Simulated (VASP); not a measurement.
# GaP (Imm2) in VASP: single point with r2SCAN

Aim: the single point of GaP with r2SCAN.

Everything below comes from runs of VASP 6.6.1. Logs are shortened: lines on timing, memory, paths and dates and some standing lists are left out, and cuts for length are marked.

### 1 The cell of the first run

The structure is orthorhombic, space group Imm2 (No. 44). The conventional cell has a = 3.854 Å, b = 3.854 Å, c = 5.450 Å, α = 90.00°, β = 90.00°, γ = 90.00°. Within 3.0 Å of Ga (site symmetry mm2) lie 4 P at 2.28 to 2.45 Å. P (site symmetry mm2) has 4 Ga at 2.28 to 2.45 Å within 3.0 Å.

### 2 Single point, r2SCAN

Contents of POSCAR:

```
GaP
1.0
    0.0000000000      2.7252500000      2.7252500000
    2.7252500000      0.0000000000      2.7252500000
    2.7252500000      2.7252500000      0.0000000000
Ga P
1 1
Direct
    0.0275204110     -0.0275204110      0.0275204110
    0.2500000000      0.2500000000      0.2500000000
```

Contents of INCAR.step1:

```
SYSTEM = GaP
PREC = Accurate
ENCUT = 520
ISMEAR = 0
SIGMA = 0.05
LREAL = .FALSE.
LASPH = .TRUE.
NELM = 60
NBANDS = 16
GGA = PE
ALGO = Normal
EDIFF = 1E-4
LWAVE = .TRUE.
LCHARG = .FALSE.
```

Contents of INCAR.step2:

```
SYSTEM = GaP
PREC = Accurate
ENCUT = 520
EDIFF = 1E-7
ISMEAR = 0
SIGMA = 0.05
LREAL = .FALSE.
LASPH = .TRUE.
NELM = 60
ALGO = Normal
ISIF = 2
LWAVE = .FALSE.
LCHARG = .FALSE.
METAGGA = R2SCAN
LMIXTAU = .TRUE.
NBANDS = 16
ISTART = 1
```

Contents of KPOINTS:

```
regular mesh
0
G
  10 10 10
  0 0 0
```

Potentials or basis: VASP PAW PBE potentials, release 64 (Ga_d, P).

The run is started by

```sh
> cat potpaw_PBE.64/Ga_d/POTCAR potpaw_PBE.64/P/POTCAR > POTCAR
> cp INCAR.step1 INCAR
> mpirun -np 1 vasp_std > vasp.out
> cp INCAR.step2 INCAR
> mpirun -np 1 vasp_std > vasp.out
```

OUTCAR:

```text
SYSTEM = GaP
   PREC = Accurate
   ENCUT = 520
   EDIFF = 1E-7
   ISMEAR = 0
   LREAL = .FALSE.
   LASPH = .TRUE.
   NELM = 60
   ISIF = 2
   METAGGA = R2SCAN
   ISTART = 1

 ion  position               nearest neighbor table
   1  0.028  0.972  0.028-   2 2.28   2 2.28   2 2.45   2 2.45
   2  0.250  0.250  0.250-   1 2.28   1 2.28   1 2.45   1 2.45

  LATTYP: Found a face centered cubic cell.
 ALAT       =     5.4505000000

  Lattice vectors:

 A1 = (   0.0000000000,   2.7252500000,   2.7252500000)
 A2 = (   2.7252500000,   0.0000000000,   2.7252500000)
 A3 = (   2.7252500000,   2.7252500000,   0.0000000000)

Analysis of symmetry for initial positions (statically):
=====================================================================
 Subroutine PRICEL returns:
 Original cell was already a primitive cell.

 Routine SETGRP: Setting up the symmetry group for a
 face centered cubic supercell.

 Subroutine GETGRP returns: Found  4 space group operations
 (whereof  4 operations were pure point group operations)
 out of a pool of 48 trial point group operations.

The static configuration has the point symmetry C_2v.

Analysis of symmetry for dynamics (positions and initial velocities):
=====================================================================
 Subroutine PRICEL returns:
 Original cell was already a primitive cell.

 Routine SETGRP: Setting up the symmetry group for a
 face centered cubic supercell.

 Subroutine GETGRP returns: Found  4 space group operations
 (whereof  4 operations were pure point group operations)
 out of a pool of 48 trial point group operations.

The dynamic configuration has the point symmetry C_2v.

 Subroutine INISYM returns: Found  4 space group operations
 (whereof  4 operations are pure point group operations),
 and found     1 'primitive' translations

----------------------------------------------------------------------------------------

                                     Primitive cell

  volume of cell :      40.4808

  direct lattice vectors                    reciprocal lattice vectors
     0.000000000  2.725250000  2.725250000    -0.183469406  0.183469406  0.183469406
     2.725250000  0.000000000  2.725250000     0.183469406 -0.183469406  0.183469406
     2.725250000  2.725250000  0.000000000     0.183469406  0.183469406 -0.183469406

  length of vectors
     3.854085511  3.854085511  3.854085511     0.317778334  0.317778334  0.317778334

  position of ions in fractional coordinates (direct lattice)
     0.027520411  0.972479589  0.027520411
     0.250000000  0.250000000  0.250000000

  ion indices of the primitive-cell ions
   primitive index   ion index
                 1           1
                 2           2

----------------------------------------------------------------------------------------

 KPOINTS: regular mesh

Automatic generation of k-mesh.
 Grid dimensions read from file:
 generate k-points for:   10   10   10

 Generating k-lattice:

  Cartesian coordinates                     Fractional coordinates (reciprocal lattice)
    -0.018346941  0.018346941  0.018346941     0.100000000  0.000000000  0.000000000
     0.018346941 -0.018346941  0.018346941     0.000000000  0.100000000  0.000000000
     0.018346941  0.018346941 -0.018346941     0.000000000  0.000000000  0.100000000

  Length of vectors
     0.031777833  0.031777833  0.031777833

  Shift w.r.t. Gamma in fractional coordinates (k-lattice)
     0.000000000  0.000000000  0.000000000

 Subroutine IBZKPT returns following result:
 ===========================================

 Found    171 irreducible k-points:

 Following reciprocal coordinates:
            Coordinates               Weight
  0.000000  0.000000  0.000000      1.000000
  0.100000  0.000000  0.000000      4.000000
  0.000000  0.100000  0.000000      4.000000
  0.200000  0.000000  0.000000      4.000000
  0.000000  0.200000  0.000000      4.000000
  0.300000  0.000000  0.000000      4.000000
[... 16 lines left out ...]
  0.000000  0.400000  0.100000      8.000000
  0.100000  0.000000  0.400000      4.000000
 [... further k-points ...]
   k-points           NKPTS =    171   k-points in BZ     NKDIM =    171   number of bands    NBANDS=     16
   number of dos      NEDOS =    301   number of ions     NIONS =      2
   total plane-waves  NPLWV =  27000
   dimension x,y,z NGX =    30 NGY =   30 NGZ =   30
   dimension x,y,z NGXF=    60 NGYF=   60 NGZF=   60
   ions per type =               1   1
   NGX,Y,Z   is equivalent  to a cutoff of  12.94, 12.94, 12.94 a.u.
   NGXF,Y,Z  is equivalent  to a cutoff of  25.88, 25.88, 25.88 a.u.
 SYSTEM =  GaP
   PREC   = accura    normal or accurate (medium, high low for compatibility)
   ISTART =      1    job   : 0-new  1-cont  2-samecut
   ICHARG =      0    charge: 1-file 2-atom 10-const
   ISPIN  =      1    spin polarized calculation?
   LNONCOLLINEAR =      F non collinear calculations
   LSORBIT =      F    spin-orbit coupling
   LASPH  =      T    aspherical Exc in radial PAW
   ENCUT  =  520.0 eV  38.22 Ry    6.18 a.u.   7.17  7.17  7.17*2*pi/ulx,y,z
   NELM   =     60;   NELMIN=  2; NELMDL=  0     # of ELM steps
   EDIFF  = 0.1E-06   stopping-criterion for ELM
   LREAL  =      F    real-space projection
   EDIFFG = 0.1E-05   stopping-criterion for IOM
   NSW    =      0    number of steps for IOM
   IBRION =     -1    ionic relax: 0-MD 1-quasi-New 2-CG
   NFREE  =      0    steps in history (QN), initial steepest desc. (CG)
   ISIF   =      2    stress and relaxation
   ISYM   =      2    0-nonsym 1-usesym 2-fastsym
   POTIM  = 0.5000    time-step for ionic-motion
   TEBEG  =    0.0;   TEEND  =   0.0 temperature during run
   PSTRESS=    0.0 pullay stress
   NELECT =      18.0000    total number of electrons
   NUPDOWN=      -1.0000    fix difference up-down
   EMIN   =  10.00;   EMAX   =-10.00  energy-range for DOS
   EFERMI =   0.00;   METHOD = LEGACY
   ISMEAR =     0;   SIGMA  =   0.05  broadening in eV -4-tet -1-fermi 0-gaus
   EFERMI_NEDOS =   21; number of points for ismear=-14 and -15
   IALGO  =     38    algorithm
   IMIX   =      4    mixing-type and parameters
     AMIX     =   0.40;   BMIX     =  1.00
     AMIX_MAG =   1.60;   BMIX_MAG =  1.00
  volume/ion in A,a.u.               =      20.24       136.59
  Fermi-wavevector in a.u.,A,eV,Ry     =   1.249538  2.361284 21.243377  1.561344
  Thomas-Fermi vector in A             =   2.383574
   LORBIT       =      0    0 simple, 1 ext, 2 COOP (PROOUT), +10 PAW based schemes
   METAGGA = R2SCAN    functional components
   LHFCALC =     F    Hartree Fock is set to
   AEXX    =    0.0000 exact exchange contribution
   IVDW    =     0    specifies the selected vdW correction
   LEPSILON=     F    determine dielectric tensor
   LRPA    =     F    only Hartree local field effects (RPA)
 non-spin polarized calculation
 Gauss-broadening in eV      SIGMA  =   0.05
  energy-cutoff  :      520.00
  volume of cell :       40.48
 maximum number of plane-waves:      1106
 NGX is ok and might be reduce to    30
   NGX = 15   NGY = 15   NGZ = 15

 number of electron      18.0000002 magnetization

 Free energy of the ion-electron system (eV)
  ---------------------------------------------------
  ext. energy  EPLUGINS =         0.00000000
  ---------------------------------------------------
  free energy    TOTEN  =       -21.35045478 eV

  energy without entropy =      -21.35045478  energy(sigma->0) =      -21.35045478

 E-fermi :   5.1216     XC(G=0): -10.5495

 val. band max:        4.8636006827   @ k =   0.0000   0.0000   0.0000
 cond. band min:       6.0520447579   @ k =   0.5000   0.0000   0.5000
 fundamental gap:      1.1884440753
 Fermi energy:         5.1216140240

 k-point     1 :       0.0000    0.0000    0.0000
  band No.  band energies     occupation
      1     -10.6034      2.00000
      2     -10.5976      2.00000
      3     -10.5549      2.00000
      4     -10.4636      2.00000
      5     -10.4617      2.00000
      6      -8.5549      2.00000
[... 8 lines left out ...]
     15      14.7177      0.00000
     16      14.7656      0.00000

 k-point     2 :       0.1000    0.0000    0.0000
  band No.  band energies     occupation
      1     -10.6100      2.00000
      2     -10.5942      2.00000
      3     -10.5560      2.00000
      4     -10.4635      2.00000
      5     -10.4617      2.00000
      6      -8.4216      2.00000
[... 8 lines left out ...]
     15      14.2943      0.00000
     16      14.6185      0.00000

 k-point     3 :       0.0000    0.1000    0.0000
  band No.  band energies     occupation
      1     -10.6155      2.00000
      2     -10.5883      2.00000
      3     -10.5517      2.00000
      4     -10.4639      2.00000
      5     -10.4620      2.00000
      6      -8.4183      2.00000
[... 8 lines left out ...]
     15      14.1927      0.00000
     16      14.5730      0.00000

 k-point     4 :       0.2000    0.0000    0.0000
  band No.  band energies     occupation
      1     -10.6299      2.00000
      2     -10.5859      2.00000
      3     -10.5548      2.00000
      4     -10.4625      2.00000
      5     -10.4610      2.00000
      6      -8.0384      2.00000
[... 8 lines left out ...]
     15      14.0245      0.00000
     16      15.1844      0.00000

 k-point     5 :       0.0000    0.2000    0.0000
  band No.  band energies     occupation
      1     -10.6365      2.00000
      2     -10.5744      2.00000
      3     -10.5441      2.00000
      4     -10.4640      2.00000
      5     -10.4617      2.00000
      6      -8.0200      2.00000
[... 8 lines left out ...]
     15      13.7758      0.00000
     16      15.2207      0.00000

 k-point     6 :       0.3000    0.0000    0.0000
  band No.  band energies     occupation
      1     -10.6548      2.00000
      2     -10.5767      2.00000
      3     -10.5513      2.00000
      4     -10.4598      2.00000
      5     -10.4589      2.00000
      6      -7.4609      2.00000
[... 8 lines left out ...]
     15      14.5744      0.00000
     16      14.7881      0.00000

 k-point     7 :       0.0000    0.3000    0.0000
  band No.  band energies     occupation
      1     -10.6592      2.00000
      2     -10.5604      2.00000
      3     -10.5366      2.00000
      4     -10.4629      2.00000
      5     -10.4595      2.00000
      6      -7.4023      2.00000
[... 8 lines left out ...]
     15      14.2819      0.00000
     16      14.8378      0.00000

 k-point     8 :       0.4000    0.0000    0.0000
  band No.  band energies     occupation
      1     -10.6740      2.00000
      2     -10.5704      2.00000
      3     -10.5487      2.00000
      4     -10.4563      2.00000
      5     -10.4562      2.00000
      6      -6.8355      2.00000
[... 8 lines left out ...]
     15      15.5146      0.00000
     16      15.9223      0.00000

 k-point     9 :       0.0000    0.4000    0.0000
  band No.  band energies     occupation
      1     -10.6763      2.00000
      2     -10.5509      2.00000
      3     -10.5323      2.00000
      4     -10.4603      2.00000
      5     -10.4559      2.00000
      6      -6.6946      2.00000
[... 8 lines left out ...]
     15      15.2791      0.00000
     16      15.6508      0.00000
[... 172 lines left out ...]
 k-point    19 :       0.0000    0.3000    0.1000
  band No.  band energies     occupation
      1     -10.6573      2.00000
      2     -10.5568      2.00000
      3     -10.5379      2.00000
      4     -10.4681      2.00000
      5     -10.4576      2.00000
      6      -7.5148      2.00000
[... 8 lines left out ...]
     15      14.7991      0.00000
     16      15.7306      0.00000

 k-point    20 :       0.1000    0.0000    0.3000
  band No.  band energies     occupation
      1     -10.6587      2.00000
      2     -10.5734      2.00000
      3     -10.5417      2.00000
      4     -10.4672      2.00000
      5     -10.4551      2.00000
      6      -7.5510      2.00000
[... 8 lines left out ...]
     15      15.0205      0.00000
     16      15.6003      0.00000

 k-point    21 :       0.3000    0.2000    0.3000
  band No.  band energies     occupation
      1     -10.6562      2.00000
      2     -10.5699      2.00000
      3     -10.5327      2.00000
      4     -10.4701      2.00000
      5     -10.4551      2.00000
      6      -7.5232      2.00000
[... 8 lines left out ...]
     15      15.0163      0.00000
     16      15.8822      0.00000

 k-point    22 :       0.4000    0.1000    0.0000
  band No.  band energies     occupation
      1     -10.6687      2.00000
      2     -10.5696      2.00000
      3     -10.5458      2.00000
      4     -10.4640      2.00000
      5     -10.4536      2.00000
      6      -6.9322      2.00000
[... 8 lines left out ...]
     15      15.8073      0.00000
     16      16.3943      0.00000

 k-point    23 :       0.0000    0.4000    0.1000
  band No.  band energies     occupation
      1     -10.6747      2.00000
      2     -10.5472      2.00000
      3     -10.5322      2.00000
      4     -10.4648      2.00000
      5     -10.4559      2.00000
      6      -6.8174      2.00000
[... 8 lines left out ...]
     15      15.7098      0.00000
     16      15.9411      0.00000

 k-point    24 :       0.1000    0.0000    0.4000
  band No.  band energies     occupation
      1     -10.6764      2.00000
      2     -10.5665      2.00000
      3     -10.5415      2.00000
      4     -10.4632      2.00000
      5     -10.4533      2.00000
      6      -6.9207      2.00000
[... 8 lines left out ...]
     15      15.8810      0.00000
     16      16.0257      0.00000

 [... further k-points ...]

------------------------ aborting loop because EDIFF is reached ----------------------------------------

  FORCE on cell =-STRESS in cart. coord.  units (eV):
  Direction    XX          YY          ZZ          XY          YZ          ZX
  --------------------------------------------------------------------------------------
  -------------------------------------------------------------------------------------
  Total        0.2926442      0.0434679      0.2926442      0.0000000      0.0000000      1.1180496
  in kB       11.5824781      1.7204019     11.5824781      0.0000000      0.0000000     44.2509518
  external PRESSURE =       8.2951193 kB  Pullay stress =       0.0000000 kB

 VOLUME and BASIS-vectors are now :
 -----------------------------------------------------------------------------
  energy-cutoff  :      520.00
  volume of cell :       40.48
      direct lattice vectors                 reciprocal lattice vectors
     0.000000000  2.725250000  2.725250000    -0.183469406  0.183469406  0.183469406
     2.725250000  0.000000000  2.725250000     0.183469406 -0.183469406  0.183469406
     2.725250000  2.725250000  0.000000000     0.183469406  0.183469406 -0.183469406

 POSITION                                       TOTAL-FORCE (eV/Angst)
 -----------------------------------------------------------------------------------
      2.72525      0.15000      2.72525        -0.000000     -1.503339     -0.000000
      1.36262      1.36262      1.36262         0.000000      1.503339      0.000000
 -----------------------------------------------------------------------------------
    total drift:                                0.000031      0.005009      0.000030

  FREE ENERGIE OF THE ION-ELECTRON SYSTEM (eV)
  ---------------------------------------------------
  free  energy   TOTEN  =       -21.3504547821 eV

  energy  without entropy=      -21.3504547821  energy(sigma->0) =      -21.35045478
```

Run time: 4.9 min. Hardware: 1 thread of AMD EPYC 9R45 (Zen 5), shared host; peak memory 0.22 GiB.

What came out:

```
Free energy            : -21.3505 eV
Pressure               : 0.8 GPa
Largest force          : 1.503 eV/Å
Band gap on the k mesh : 1.19 eV, indirect (least direct gap 1.94 eV)
```

Forces on the atoms (eV/Å):
```
Ga   0.000 -1.503  0.000
P    0.000  1.503  0.000
```

Levels at points of the mesh, in eV from the valence-band top:
```
           k point  band 6  band 7  band 8  band 9  band 10  band 11  band 12  band 13
(0.00, 0.00, 0.00)  -13.42   -0.93   -0.35    0.00     1.94     3.60     3.74     4.12
(0.50, 0.00, 0.00)  -11.39   -6.92   -1.98   -1.24     1.46     4.06     4.99     8.28
(0.00, 0.50, 0.00)  -11.17   -7.58   -1.83   -1.21     1.79     4.31     5.26     8.51
(0.50, 0.50, 0.00)  -10.36   -7.41   -3.17   -3.15     1.46     1.67    10.97    11.03
(0.50, 0.00, 0.50)  -10.38   -7.28   -3.44   -3.01     1.19     2.00    10.75    11.13
```

Caveat: the PAW data sets were made with another functional, which shifts forces and pressure a little. r2SCAN opens gaps a little over a GGA but as a rule still falls short of measured ones.
